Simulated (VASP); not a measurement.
Crystal: ZrS.

```
Zr S
1.0
     0.00000    2.48767    2.48767
     2.48767    0.00000    2.48767
     2.48767    2.48767    0.00000
Zr S
1 1
Direct
  0.00000 0.00000 0.00000
  0.50000 0.50000 0.50000
```

Base run:

* Program: VASP 6.6.1
* Functional: LDA
* Potentials or basis: VASP PAW LDA potentials, release 64 (Zr_sv, S)
* Cutoff: 520 eV
* k mesh: 16 × 16 × 16
* Occupations: gaussian, width 0.15 eV
* Spin: collinear spin
* Starting moments: [0.3, 0.0] μB
* Fixed moment: 0.3 μB

Its results: pressure 18.6 GPa; site moments Zr +0.17; S +0.02 μB.

Q: The run is repeated on the same cell with these changes: fixed moment from 0.3 μB to 0.5 μB; moments at the start from [0.3, 0.0] to [0.5, 0.0]. What comes out?

A: Pressure 19.2 GPa; site moments Zr +0.28; S +0.03 μB.

Caveats: the cell stands under pressure; the total moment is fixed, so each spin has its own Fermi level and the state may be an excited one.

Of two timed runs behind this (LDA single point; inputs of 2 atoms), the shorter took 3 min of wall time and the longer 3.5 min, on one MPI rank of Intel Xeon 6975P-C (Granite Rapids). Launch command: `mpirun -np 1 vasp_std > vasp.out`. The hosts were shared, so the times are rough.
